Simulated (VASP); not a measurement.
# Zr2S3 (Cmc2_1) in VASP: relaxation of cell and atoms with PBE

Aim: the relaxation of cell and atoms of Zr2S3 with PBE.

Program: VASP 6.6.1. These are calculated values, not measurements. Logs are shortened: lines on timing, memory, paths and dates and some standing lists are left out, and cuts for length are marked.

## Step 1: The cell of the first run

It takes space group Cmc2_1 (No. 36, orthorhombic). Conventional cell: a = 6.619 Å, b = 8.978 Å, c = 6.767 Å, α = 90.00°, β = 90.00°, γ = 90.00°. Within 4.0 Å of Zr (site symmetry m) lie 10 S at 2.94 to 3.72 Å and 7 Zr at 3.25 to 3.98 Å. Within 4.0 Å of Zr (site symmetry m) lie 11 S at 2.81 to 3.78 Å and 7 Zr at 3.25 to 3.98 Å. Within 2.5 Å of S (site symmetry 1) lie 1 S at 1.89 Å. Within 2.5 Å of S (site symmetry m) lie 2 S at 1.89 Å.

## Step 2: Relaxation of cell and atoms, PBE

INCAR reads:

```
SYSTEM = Zr2S3
  PREC = Accurate
  ENCUT = 600
  EDIFF = 1E-6
  ISMEAR = 0
  SIGMA = 0.1
  LREAL = .False.
  LASPH = .True.
  NELM = 100
  ALGO = Normal
  ISIF = 3
  LWAVE = .False.
  LCHARG = .False.
  GGA = PE
  IBRION = 2
  NSW = 90
  EDIFFG = -0.04
```

KPOINTS reads:

```
regular mesh
0
Gamma
  4 4 4
  0 0 0
```

POSCAR reads:

```
Zr2S3
1.0
    3.3094140911     -4.4889220549      0.0000000000
    3.3094140911      4.4889220549      0.0000000000
    0.0000000000      0.0000000000      6.7673420449
Zr S
4 6
Direct
    0.4268000000      0.5732000000      0.8371000000
    0.5732000000      0.4268000000      0.3371000000
    0.8943000000      0.1057000000      0.1145000000
    0.1057000000      0.8943000000      0.6145000000
    0.3873000000      0.0663000000      0.0000000000
    0.6127000000      0.9337000000      0.5000000000
    0.9337000000      0.6127000000      0.0000000000
    0.0663000000      0.3873000000      0.5000000000
    0.2059000000      0.7941000000      0.1577000000
    0.7941000000      0.2059000000      0.6577000000
```

Potentials or basis: VASP PAW PBE potentials, release 64 (Zr_sv, S).

On the command line:

```bash
cat potpaw_PBE.64/Zr_sv/POTCAR potpaw_PBE.64/S/POTCAR > POTCAR
mpirun -np 1 vasp_std > vasp.out
```

OUTCAR:

```text
SYSTEM = Zr2S3
   PREC = Accurate
   ENCUT = 600
   EDIFF = 1E-6
   ISMEAR = 0
   LREAL = .False.
   LASPH = .True.
   NELM = 100
   ISIF = 3
   GGA = PE
   IBRION = 2
   NSW = 90
   EDIFFG = -0.04

 ion  position               nearest neighbor table
   1  0.427  0.573  0.837-   9 2.94   7 2.98   5 2.98   6 3.01   8 3.01   7 3.03   5 3.03   4 3.25
                             2 3.63   2 3.63   3 3.82   3 3.82
   2  0.573  0.427  0.337-  10 2.94   6 2.98   8 2.98   5 3.01   7 3.01   6 3.03   8 3.03   3 3.25
                             1 3.63   1 3.63   4 3.82   4 3.82
   3  0.894  0.106  0.114-   9 2.81   7 2.88   5 2.88   5 2.93   7 2.93   6 3.05   8 3.05  10 3.22
                             2 3.25   1 3.82   1 3.82   4 3.88   4 3.88
   4  0.106  0.894  0.614-  10 2.81   6 2.88   8 2.88   6 2.93   8 2.93   7 3.05   5 3.05   9 3.22
                             1 3.25   2 3.82   2 3.82   3 3.88   3 3.88
   5  0.387  0.066  0.000-   9 1.89   3 2.88   3 2.93   1 2.98   2 3.01   1 3.03   4 3.05
   6  0.613  0.934  0.500-  10 1.89   4 2.88   4 2.93   2 2.98   1 3.01   2 3.03   3 3.05
   7  0.934  0.613  0.000-   9 1.89   3 2.88   3 2.93   1 2.98   2 3.01   1 3.03   4 3.05
   8  0.066  0.387  0.500-  10 1.89   4 2.88   4 2.93   2 2.98   1 3.01   2 3.03   3 3.05
   9  0.206  0.794  0.158-   5 1.89   7 1.89   3 2.81   1 2.94   4 3.22
  10  0.794  0.206  0.658-   6 1.89   8 1.89   4 2.81   2 2.94   3 3.22

  LATTYP: Found a base centered orthorhombic cell.
 ALAT       =     6.6188281822
 B/A-ratio  =     1.3564099056
 C/A-ratio  =     1.0224380900

  Lattice vectors:

 A1 = (   3.3094140911,  -4.4889220549,   0.0000000000)
 A2 = (   3.3094140911,   4.4889220549,   0.0000000000)
 A3 = (   0.0000000000,   0.0000000000,   6.7673420449)

Analysis of symmetry for initial positions (statically):
=====================================================================
 Subroutine PRICEL returns:
 Original cell was already a primitive cell.

 Routine SETGRP: Setting up the symmetry group for a
 base centered orthorhombic supercell.

 Subroutine GETGRP returns: Found  4 space group operations
 (whereof  2 operations were pure point group operations)
 out of a pool of  8 trial point group operations.

The static configuration has the point symmetry C_1h.
 The point group associated with its full space group is C_2v.

Analysis of symmetry for dynamics (positions and initial velocities):
=====================================================================
 Subroutine PRICEL returns:
 Original cell was already a primitive cell.

 Routine SETGRP: Setting up the symmetry group for a
 base centered orthorhombic supercell.

 Subroutine GETGRP returns: Found  4 space group operations
 (whereof  2 operations were pure point group operations)
 out of a pool of  8 trial point group operations.

The dynamic configuration has the point symmetry C_1h.
 The point group associated with its full space group is C_2v.

 Subroutine INISYM returns: Found  4 space group operations
 (whereof  2 operations are pure point group operations),
 and found     1 'primitive' translations

----------------------------------------------------------------------------------------

                                     Primitive cell

  volume of cell :     201.0672

  direct lattice vectors                    reciprocal lattice vectors
     3.309414091 -4.488922055  0.000000000     0.151084145 -0.111385316  0.000000000
     3.309414091  4.488922055  0.000000000     0.151084145  0.111385316  0.000000000
     0.000000000  0.000000000  6.767342045     0.000000000  0.000000000  0.147768503

  length of vectors
     5.576974345  5.576974345  6.767342045     0.187704842  0.187704842  0.147768503

  position of ions in fractional coordinates (direct lattice)
     0.426800000  0.573200000  0.837100000
     0.573200000  0.426800000  0.337100000
     0.894300000  0.105700000  0.114500000
     0.105700000  0.894300000  0.614500000
     0.387300000  0.066300000  0.000000000
     0.612700000  0.933700000  0.500000000
     0.933700000  0.612700000  0.000000000
     0.066300000  0.387300000  0.500000000
     0.205900000  0.794100000  0.157700000
     0.794100000  0.205900000  0.657700000

  ion indices of the primitive-cell ions
   primitive index   ion index
                 1           1
                 2           2
                 3           3
                 4           4
                 5           5
                 6           6
                 7           7
                 8           8
                 9           9
                10          10

----------------------------------------------------------------------------------------

 KPOINTS: regular mesh

Automatic generation of k-mesh.
 Grid dimensions read from file:
 generate k-points for:    4    4    4

 Generating k-lattice:

  Cartesian coordinates                     Fractional coordinates (reciprocal lattice)
     0.037771036 -0.027846329  0.000000000     0.250000000 -0.000000000  0.000000000
     0.037771036  0.027846329  0.000000000    -0.000000000  0.250000000  0.000000000
     0.000000000  0.000000000  0.036942126     0.000000000  0.000000000  0.250000000

  Length of vectors
     0.046926210  0.046926210  0.036942126

  Shift w.r.t. Gamma in fractional coordinates (k-lattice)
     0.000000000  0.000000000  0.000000000

 Subroutine IBZKPT returns following result:
 ===========================================

 Found     21 irreducible k-points:

 Following reciprocal coordinates:
            Coordinates               Weight
  0.000000  0.000000  0.000000      1.000000
  0.250000 -0.000000  0.000000      4.000000
  0.500000 -0.000000  0.000000      2.000000
  0.250000  0.250000  0.000000      2.000000
  0.500000  0.250000  0.000000      4.000000
 -0.250000  0.250000  0.000000      2.000000
[... 13 lines left out ...]
 -0.250000  0.250000  0.500000      2.000000
  0.500000  0.500000  0.500000      1.000000
   k-points           NKPTS =     21   k-points in BZ     NKDIM =     21   number of bands    NBANDS=     50
   number of dos      NEDOS =    301   number of ions     NIONS =     10
   total plane-waves  NPLWV = 124416
   dimension x,y,z NGX =    48 NGY =   48 NGZ =   54
   dimension x,y,z NGXF=    96 NGYF=   96 NGZF=  108
   ions per type =               4   6
   NGX,Y,Z   is equivalent  to a cutoff of  14.31, 14.31, 13.27 a.u.
   NGXF,Y,Z  is equivalent  to a cutoff of  28.62, 28.62, 26.53 a.u.
 SYSTEM =  Zr2S3
   PREC   = accura    normal or accurate (medium, high low for compatibility)
   ISTART =      0    job   : 0-new  1-cont  2-samecut
   ICHARG =      2    charge: 1-file 2-atom 10-const
   ISPIN  =      1    spin polarized calculation?
   LNONCOLLINEAR =      F non collinear calculations
   LSORBIT =      F    spin-orbit coupling
   LASPH  =      T    aspherical Exc in radial PAW
   ENCUT  =  600.0 eV  44.10 Ry    6.64 a.u.  11.14 11.14 13.52*2*pi/ulx,y,z
   NELM   =    100;   NELMIN=  2; NELMDL= -5     # of ELM steps
   EDIFF  = 0.1E-05   stopping-criterion for ELM
   LREAL  =      F    real-space projection
   EDIFFG = -.4E-01   stopping-criterion for IOM
   NSW    =     90    number of steps for IOM
   IBRION =      2    ionic relax: 0-MD 1-quasi-New 2-CG
   NFREE  =      1    steps in history (QN), initial steepest desc. (CG)
   ISIF   =      3    stress and relaxation
   ISYM   =      2    0-nonsym 1-usesym 2-fastsym
   POTIM  = 0.5000    time-step for ionic-motion
   TEBEG  =    0.0;   TEEND  =   0.0 temperature during run
   PSTRESS=    0.0 pullay stress
   NELECT =      84.0000    total number of electrons
   NUPDOWN=      -1.0000    fix difference up-down
   EMIN   =  10.00;   EMAX   =-10.00  energy-range for DOS
   EFERMI =   0.00;   METHOD = LEGACY
   ISMEAR =     0;   SIGMA  =   0.10  broadening in eV -4-tet -1-fermi 0-gaus
   EFERMI_NEDOS =   21; number of points for ismear=-14 and -15
   IALGO  =     38    algorithm
   IMIX   =      4    mixing-type and parameters
     AMIX     =   0.40;   BMIX     =  1.00
     AMIX_MAG =   1.60;   BMIX_MAG =  1.00
  volume/ion in A,a.u.               =      20.11       135.69
  Fermi-wavevector in a.u.,A,eV,Ry     =   1.223829  2.312702 20.378235  1.497758
  Thomas-Fermi vector in A             =   2.358926
   LORBIT       =      0    0 simple, 1 ext, 2 COOP (PROOUT), +10 PAW based schemes
   GGA     = PE    functional components
   LHFCALC =     F    Hartree Fock is set to
   AEXX    =    0.0000 exact exchange contribution
   IVDW    =     0    specifies the selected vdW correction
   LEPSILON=     F    determine dielectric tensor
   LRPA    =     F    only Hartree local field effects (RPA)
 conjugate gradient relaxation of ions
 non-spin polarized calculation
 Gauss-broadening in eV      SIGMA  =   0.10
  energy-cutoff  :      600.00
  volume of cell :      201.07
 maximum number of plane-waves:      6737
 NGX is ok and might be reduce to    48
   NGX = 23   NGY = 23   NGZ = 27

--------------------------------------- Ionic step        1  -------------------------------------------

 number of electron      84.0000000 magnetization

 Free energy of the ion-electron system (eV)
  ---------------------------------------------------
  ext. energy  EPLUGINS =         0.00000000
  ---------------------------------------------------
  free energy    TOTEN  =       -55.92183852 eV

  energy without entropy =      -55.85647375  energy(sigma->0) =      -55.88915614

------------------------ aborting loop because EDIFF is reached ----------------------------------------

  FORCE on cell =-STRESS in cart. coord.  units (eV):
  Direction    XX          YY          ZZ          XY          YZ          ZX
  --------------------------------------------------------------------------------------
  -------------------------------------------------------------------------------------
  Total       13.9386665    -13.6643050     -1.7558009      0.0000000      0.0000000      0.0000000
  in kB      111.0683988   -108.8821854    -13.9908647      0.0000000      0.0000000      0.0000000
  external PRESSURE =      -3.9348838 kB  Pullay stress =       0.0000000 kB
[... 113 lines left out ...]
  FREE ENERGIE OF THE ION-ELECTRON SYSTEM (eV)
  ---------------------------------------------------
  free  energy   TOTEN  =       -63.5521208574 eV

  energy  without entropy=      -63.5229772021  energy(sigma->0) =      -63.53754903

 E-fermi :   7.1842     XC(G=0): -10.0935

 val. band max:        7.1551057232   @ k =   0.5000   0.2500   0.0000
 cond. band min:       7.1857402558   @ k =  -0.2500   0.2500   0.2500
 fundamental gap:      0.0306345326
 Fermi energy:         7.1841803312

 k-point     1 :       0.0000    0.0000    0.0000
  band No.  band energies     occupation
      1     -42.7877      2.00000
      2     -42.7831      2.00000
      3     -42.6298      2.00000
      4     -42.6297      2.00000
      5     -20.9333      2.00000
      6     -20.9231      2.00000
[... 1102 lines left out ...]
     49       9.1169      0.00000
     50       9.1169      0.00000

[... ionic steps 4 to 42 ...]

--------------------------------------- Ionic step       43  -------------------------------------------

 number of electron      84.0000002 magnetization

------------------------ aborting loop because EDIFF is reached ----------------------------------------
[... 83 lines left out ...]
--------------------------------------- Ionic step       45  -------------------------------------------

 number of electron      84.0000006 magnetization

 Free energy of the ion-electron system (eV)
  ---------------------------------------------------
  ext. energy  EPLUGINS =         0.00000000
  ---------------------------------------------------
  free energy    TOTEN  =       -70.80036531 eV

  energy without entropy =      -70.78190563  energy(sigma->0) =      -70.79113547

 E-fermi :   6.5541     XC(G=0):  -9.7431

 val. band max:        6.5359077301   @ k =   0.0000   0.0000   0.0000
 cond. band min:       6.6059102434   @ k =   0.0000   0.0000   0.2500
 fundamental gap:      0.0700025133
 Fermi energy:         6.5541451329

 k-point     1 :       0.0000    0.0000    0.0000
  band No.  band energies     occupation
      1     -43.3105      2.00000
      2     -43.3048      2.00000
      3     -43.2003      2.00000
      4     -43.1966      2.00000
      5     -21.4697      2.00000
      6     -21.4648      2.00000
[... 1139 lines left out ...]
  FREE ENERGIE OF THE ION-ELECTRON SYSTEM (eV)
  ---------------------------------------------------
  free  energy   TOTEN  =       -70.8003653067 eV

  energy  without entropy=      -70.7819056280  energy(sigma->0) =      -70.79113547

 reached required accuracy - stopping structural energy minimisation
```

Run time: 84 min. Hardware: 1 thread of Intel Xeon 6975P-C (Granite Rapids), shared host; peak memory 0.49 GiB.

What came out:

```
Free energy                           : -70.8004 eV
Relaxed volume                        : 22.77 Å³/atom
Relaxed cell                          : a = 5.205 Å, b = 5.205 Å, c = 8.520 Å, α = 90.00°, β = 90.00°, γ = 80.54°
Space group after relaxing (to 0.1 Å) : Cmc2_1 (No. 36)
Energy gained by relaxing             : 1487.9 meV/atom
Ionic steps                           : 45
Pressure after relaxing               : -0.1 GPa
Largest force after relaxing          : 0.033 eV/Å
Band gap on the k mesh                : zero (bands 42 and 43 overlap by 0.32 eV)
```

Forces on the atoms (eV/Å):
```
Zr   0.000 -0.021 -0.001
Zr   0.000  0.021 -0.001
Zr   0.000  0.033  0.002
Zr   0.000 -0.033  0.002
S    0.010 -0.020  0.014
S   -0.010  0.020  0.014
S   -0.010 -0.020  0.014
S    0.010  0.020  0.014
S    0.000 -0.012 -0.028
S    0.000  0.012 -0.028
```

The path:
| step | energy change (eV) | largest force (eV/Å) | pressure (GPa) | volume (Å³) |
| --- | --- | --- | --- | --- |
| 1 | 0.0000 | 6.8110 | -0.39 | 201.07 |
| 3 | -7.6303 | 1.6328 | -6.04 | 197.55 |
| 5 | -8.8938 | 2.2812 | 9.25 | 178.08 |
| 7 | -9.9115 | 1.5916 | 8.57 | 182.32 |
| 9 | -11.0875 | 1.8174 | 0.22 | 201.54 |
| 11 | -11.6267 | 0.8921 | -1.55 | 206.97 |
| 13 | -12.1325 | 0.6553 | 0.44 | 207.64 |
| 15 | -12.4850 | 1.1174 | -0.27 | 212.69 |
| 17 | -13.3754 | 1.0908 | -3.90 | 223.26 |
| 19 | -13.7250 | 1.5641 | -0.30 | 215.44 |
| 21 | -14.0737 | 0.8840 | 1.40 | 212.94 |
| 23 | -14.2378 | 0.9376 | -1.95 | 222.51 |
| 25 | -14.4044 | 0.5186 | 0.20 | 220.65 |
| 27 | -14.4560 | 0.4480 | 0.53 | 221.54 |
| 29 | -14.5224 | 0.3782 | -0.10 | 224.56 |
| 31 | -14.5986 | 0.3474 | -0.01 | 226.32 |
| 33 | -14.6941 | 0.4801 | -0.13 | 228.19 |
| 35 | -14.7844 | 0.2942 | -0.24 | 227.94 |
| 37 | -14.8243 | 0.2094 | 0.51 | 226.45 |
| 39 | -14.8655 | 0.1401 | 0.06 | 228.25 |
| 41 | -14.8733 | 0.0911 | -0.31 | 229.01 |
| 43 | -14.8764 | 0.0957 | 0.02 | 228.04 |
| 45 | -14.8785 | 0.0326 | -0.06 | 227.67 |

Final structure:
```
Zr S
1.0
     3.97163   -3.36432    0.00000
     3.97163    3.36432    0.00000
     0.00000    0.00000    8.51957
Zr S
4 6
Direct
  0.52056 0.47944 0.77361
  0.47944 0.52056 0.27361
  0.86219 0.13781 0.03857
  0.13781 0.86219 0.53857
  0.33559 0.27949 0.02254
  0.66441 0.72051 0.52254
  0.72051 0.66441 0.02254
  0.27949 0.33559 0.52254
  0.12062 0.87938 0.25203
  0.87938 0.12062 0.75203
```

Levels at points of the mesh, in eV from the Fermi level:
```csv
k point,band 40,band 41,band 42,band 43,band 44,band 45
"(0.00, 0.00, 0.00)",-1.83,-0.49,-0.24,-0.15,-0.02,0.31
"(0.50, 0.00, 0.00)",-1.82,-0.92,0.07,0.42,0.78,0.79
"(0.50, 0.50, 0.00)",-1.03,-0.71,-0.23,-0.04,0.43,0.70
"(0.00, 0.00, 0.50)",-2.08,-0.20,-0.20,-0.06,-0.06,0.60
"(0.50, 0.00, 0.50)",-1.97,-0.37,-0.37,0.81,0.81,1.09
"(0.50, 0.50, 0.50)",-1.63,-0.52,-0.52,0.43,0.43,0.92
```

Caveat: a cell axis changed by over 15 % at a fixed basis, so the end point is rough.

The gap in the log of VASP goes by the Fermi energy; the results here count the filled bands.